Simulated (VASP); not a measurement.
Runs of VASP 6.6.1 on ScF3. The structure is that of space group Pm-3m (No. 221), or close to it. The cells are those of the table. 

```csv
level,potentials or basis,cell,cutoff (eV),gap on the mesh (eV),pressure (GPa)
LDA,"VASP PAW LDA potentials, release 64 (Sc_sv, F)","a = 3.980 Å, 4 atoms",600,6.31,0.0
LDA,"VASP PAW LDA potentials, release 64 (Sc_sv, F)","a = 4.060 Å, 4 atoms",600,6.01,-5.5
r2SCAN,"VASP PAW PBE potentials, release 64 (Sc_sv, F)","a = 3.950 Å, 4 atoms",660,(c),7.7
r2SCAN,"VASP PAW PBE potentials, release 64 (Sc_sv, F)","a = 3.920 Å, 4 atoms",660,(b),(a)
r2SCAN,"VASP PAW PBE potentials, release 64 (Sc_sv, F)","a = 3.980 Å, 4 atoms",660,7.23,4.8
```

Alike in all rows: task single point; no spin polarisation; k mesh 6 × 6 × 6; smearing gaussian 0.01 eV.

Task: Fill in the values left out.

Result: (a) 10.8; (b) 7.48; (c) 7.36.

Caveats: the cell stands under pressure (at least some runs); the PAW data sets were made with another functional, which shifts forces and pressure a little (at least some runs); the cell stands under tension (at least some runs).

A k mesh can miss the band edges.

Wall-clock times with 4 atoms in the input: LDA single point (2 runs), 28 to 53 s each; r2SCAN single point (3 runs), 73 to 97 s each. They ran on one MPI rank of Intel Xeon 8481C. Launch command: `mpirun -np 1 vasp_std > vasp.out`. The times give a sense of scale, and aren't a controlled comparison. The hosts were shared, so the times are rough.
